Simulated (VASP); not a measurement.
# SnC4 (Pm-3m) in VASP: further runs, part 2 of 2

VASP 6.6.1. Earlier steps stand in the parts before.

### 3 Relaxation of cell and atoms, PBE

This run uses another cell than the first one, of 16.29 Å³/atom.

INCAR

```
PREC = Accurate
ENCUT = 600
EDIFF = 1E-7
ISMEAR = 0
SIGMA = 0.2
LREAL = False
LASPH = True
NELM = 120
ALGO = Normal
ISIF = 3
LWAVE = False
LCHARG = False
GGA = PE
IBRION = 2
NSW = 36
EDIFFG = -0.08
GGA_COMPAT = False
NELMIN = 4
```

KPOINTS

```
Automatic mesh
0
Gamma
  4 4 4
```

POSCAR

```
SnC4
1.0
    4.3345288000      0.0000000000      0.0000000000
    0.0000000000      4.3345288000      0.0000000000
    0.0000000000      0.0000000000      4.3345288000
Sn C
1 4
Direct
    0.5000000000      0.5000000000      0.5000000000
    0.0000000000      0.5000000000      0.5000000000
    0.5000000000      0.0000000000      0.5000000000
    0.5000000000      0.5000000000      0.0000000000
    0.0000000000      0.0000000000      0.0000000000
```

Potentials or basis: VASP PAW PBE potentials, release 64 (Sn_d, C).

On the command line:

```sh
cat potpaw_PBE.64/Sn_d/POTCAR potpaw_PBE.64/C/POTCAR > POTCAR
mpirun -np 1 vasp_std > vasp.out
```

OUTCAR:

```text
PREC = Accurate
   ENCUT = 600
   EDIFF = 1E-7
   ISMEAR = 0
   LREAL = False
   LASPH = True
   NELM = 120
   ISIF = 3
   GGA = PE
   IBRION = 2
   NSW = 36
   EDIFFG = -0.08
   NELMIN = 4

 ion  position               nearest neighbor table
   1  0.500  0.500  0.500-   2 2.17   3 2.17   4 2.17   4 2.17   3 2.17   2 2.17
   2  0.000  0.500  0.500-   1 2.17   1 2.17
   3  0.500  0.000  0.500-   1 2.17   1 2.17
   4  0.500  0.500  0.000-   1 2.17   1 2.17
   5  0.000  0.000  0.000-

  LATTYP: Found a simple cubic cell.
 ALAT       =     4.3345288000

  Lattice vectors:

 A1 = (   4.3345288000,   0.0000000000,   0.0000000000)
 A2 = (   0.0000000000,   4.3345288000,   0.0000000000)
 A3 = (   0.0000000000,   0.0000000000,   4.3345288000)

Analysis of symmetry for initial positions (statically):
=====================================================================
 Subroutine PRICEL returns:
 Original cell was already a primitive cell.

 Routine SETGRP: Setting up the symmetry group for a
 simple cubic supercell.

 Subroutine GETGRP returns: Found 48 space group operations
 (whereof 48 operations were pure point group operations)
 out of a pool of 48 trial point group operations.

The static configuration has the point symmetry O_h .

Analysis of symmetry for dynamics (positions and initial velocities):
=====================================================================
 Subroutine PRICEL returns:
 Original cell was already a primitive cell.

 Routine SETGRP: Setting up the symmetry group for a
 simple cubic supercell.

[... 168 lines left out ...]
      2.16726      2.16726      2.16726         0.000000      0.000000      0.000000
      0.00000      2.16726      2.16726         0.000000      0.000000      0.000000
      2.16726      0.00000      2.16726         0.000000      0.000000      0.000000
      2.16726      2.16726      0.00000         0.000000      0.000000      0.000000
      0.00000      0.00000      0.00000         0.000000      0.000000      0.000000
 -----------------------------------------------------------------------------------
    total drift:                                0.000000      0.000000      0.000000

  FREE ENERGIE OF THE ION-ELECTRON SYSTEM (eV)
  ---------------------------------------------------
  free  energy   TOTEN  =       -19.3048567451 eV

  energy  without entropy=      -19.2386353644  energy(sigma->0) =      -19.27174605

--------------------------------------- Ionic step        2  -------------------------------------------

 number of electron      30.0000004 magnetization

 Free energy of the ion-electron system (eV)
  ---------------------------------------------------
  ext. energy  EPLUGINS =         0.00000000
  ---------------------------------------------------
  free energy    TOTEN  =       -19.32035397 eV

  energy without entropy =      -19.25181724  energy(sigma->0) =      -19.28608560

 E-fermi :   3.0732     XC(G=0):  -9.7787

 val. band max:        3.0527618322   @ k =   0.5000   0.2500   0.2500
 cond. band min:       3.1356053691   @ k =   0.5000   0.0000   0.0000
 fundamental gap:      0.0828435369
 Fermi energy:         3.0732330165

 k-point     1 :       0.0000    0.0000    0.0000
  band No.  band energies     occupation
      1     -17.6737      2.00000
      2     -17.6737      2.00000
      3     -17.3599      2.00000
      4     -17.3599      2.00000
      5     -17.3599      2.00000
      6     -10.0250      2.00000
[... 197 lines left out ...]
      6      -6.6704      2.00000
[... 11 lines left out ...]
     18       5.1250      0.00000
     19       5.1250      0.00000

------------------------ aborting loop because EDIFF is reached ----------------------------------------

  FORCE on cell =-STRESS in cart. coord.  units (eV):
  Direction    XX          YY          ZZ          XY          YZ          ZX
  --------------------------------------------------------------------------------------
  -------------------------------------------------------------------------------------
  Total        0.2513190      0.2513190      0.2513190     -0.0000000     -0.0000000      0.0000000
  in kB        5.1136134      5.1136134      5.1136134     -0.0000000     -0.0000000      0.0000000
  external PRESSURE =       5.1136134 kB  Pullay stress =       0.0000000 kB

 VOLUME and BASIS-vectors are now :
 -----------------------------------------------------------------------------
  energy-cutoff  :      600.00
  volume of cell :       78.74
      direct lattice vectors                 reciprocal lattice vectors
     4.286169607 -0.000000000 -0.000000000     0.233308546  0.000000000 -0.000000000
     0.000000000  4.286169607  0.000000000     0.000000000  0.233308546  0.000000000
     0.000000000 -0.000000000  4.286169607     0.000000000 -0.000000000  0.233308546

 POSITION                                       TOTAL-FORCE (eV/Angst)
 -----------------------------------------------------------------------------------
      2.14308      2.14308      2.14308         0.000000     -0.000000      0.000000
      0.00000      2.14308      2.14308        -0.000000      0.000000      0.000000
      2.14308     -0.00000      2.14308        -0.000000      0.000000      0.000000
      2.14308      2.14308      0.00000        -0.000000      0.000000      0.000000
      0.00000      0.00000      0.00000        -0.000000      0.000000      0.000000
 -----------------------------------------------------------------------------------
    total drift:                                0.000000      0.000000      0.000000

  FREE ENERGIE OF THE ION-ELECTRON SYSTEM (eV)
  ---------------------------------------------------
  free  energy   TOTEN  =       -19.3203539684 eV

  energy  without entropy=      -19.2518172372  energy(sigma->0) =      -19.28608560

 reached required accuracy - stopping structural energy minimisation
```

Wall time 31 s (1 thread of Intel Xeon 8481C, shared host); peak memory 0.22 GiB.

What came out:

```yaml
Free_energy: -19.3204 eV
Relaxed_volume: 15.75 Å³/atom
Relaxed_cell: a = 4.286 Å, b = 4.286 Å, c = 4.286 Å, α = 90.00°, β = 90.00°, γ = 90.00°
Space_group_after_relaxing_to_0.1_Å: Pm-3m (No. 221)
Energy_gained_by_relaxing: 3.1 meV/atom
Ionic_steps: 2
Pressure_after_relaxing: 0.5 GPa
Band_gap_on_the_k_mesh: zero (bands 15 and 16 overlap by 1.31 eV)
```

Step by step:
```csv
step,energy change (eV),largest force (eV/Å),pressure (GPa),volume (Å³)
1,0.0000,0.0000,-2.27,81.44
2,-0.0155,0.0000,0.51,78.74
```

Final structure:
```
CELL_PARAMETERS angstrom
4.28617 0.00000 0.00000
0.00000 4.28617 0.00000
0.00000 0.00000 4.28617
ATOMIC_POSITIONS crystal
Sn 0.50000 0.50000 0.50000
C 0.00000 0.50000 0.50000
C 0.50000 0.00000 0.50000
C 0.50000 0.50000 0.00000
C 0.00000 0.00000 0.00000
```

Caveat: the k points lie up to 0.37 Å⁻¹ apart in the final cell, too coarse for converged energies and pressures of a metal; spin-orbit coupling is left out, which moves the levels of the heavy elements.

### 4 Single point, PBE

This run uses another cell than the first one, of 15.85 Å³/atom.

INCAR

```
SYSTEM = SnC4
PREC = Accurate
ENCUT = 600
EDIFF = 1E-6
ISMEAR = 0
SIGMA = 0.2
LREAL = .FALSE.
LASPH = .TRUE.
NELM = 120
ALGO = Normal
ISIF = 2
LWAVE = .FALSE.
LCHARG = .FALSE.
GGA = PE
NBANDS = 23
GGA_COMPAT = .FALSE.
```

KPOINTS

```
Automatic mesh
0
G
  4 4 4
  0 0 0
```

Changes to POSCAR since step 3:

```diff
@@ -2,5 +2,5 @@
 1.0
-    4.3345288000      0.0000000000      0.0000000000
-    0.0000000000      4.3345288000      0.0000000000
-    0.0000000000      0.0000000000      4.3345288000
+    4.2951415243      0.0000000000      0.0000000000
+    0.0000000000      4.2951415243      0.0000000000
+    0.0000000000      0.0000000000      4.2951415243
 Sn C
```

On the command line:

```sh
cat potpaw_PBE.64/Sn_d/POTCAR potpaw_PBE.64/C/POTCAR > POTCAR
mpirun -np 1 vasp_std > vasp.out
```

It took 14 s on 1 thread of Intel Xeon 8481C, shared host; peak memory 0.21 GiB.

It converged, with:

```
Free energy            : -19.3198 eV
Pressure               : 0.0 GPa
Band gap on the k mesh : zero (bands 15 and 16 overlap by 1.29 eV)
```

Levels at points of the mesh, in eV from the Fermi level:
```tsv
k point	band 13	band 14	band 15	band 16	band 17	band 18
(0.00, 0.00, 0.00)	-0.31	-0.31	-0.31	0.62	0.62	0.62
(0.50, 0.00, 0.00)	-0.98	-0.98	-0.15	0.07	0.40	0.73
(0.50, 0.50, 0.00)	-1.28	-1.28	-0.02	-0.02	0.31	1.09
(0.50, 0.50, 0.50)	-2.94	1.12	1.12	2.03	2.03	2.03
```

Caveat: the k points lie up to 0.37 Å⁻¹ apart, too coarse for converged energies and pressures of a metal; spin-orbit coupling is left out, which moves the levels of the heavy elements.

### 5 Overview

| task | cell | gap on the mesh (eV) | pressure (GPa) |
| --- | --- | --- | --- |
| relaxation of cell and atoms | relaxed from a = 4.558 Å, 5 atoms | none | 0.7 |
| relaxation of cell and atoms | relaxed from a = 4.335 Å, 5 atoms | none | 0.5 |
| single point | a = 4.295 Å, 5 atoms | none | 0.0 |

Alike in all rows: level PBE; potentials or basis VASP PAW PBE potentials, release 64 (Sn_d, C); no spin polarisation; k mesh 4 × 4 × 4; cutoff (eV) 600; smearing gaussian 0.2 eV.

Caveats: some runs use coarse meshes; spin-orbit coupling is left out, which moves the levels of the heavy elements; the volume moved by over 15 % at a fixed basis, so the end points are rough (at least some runs).

Total energies depend on the potentials used, so only differences within one code and one set of settings carry meaning.

The gap in the log of VASP goes by the Fermi energy; the results here count the filled bands.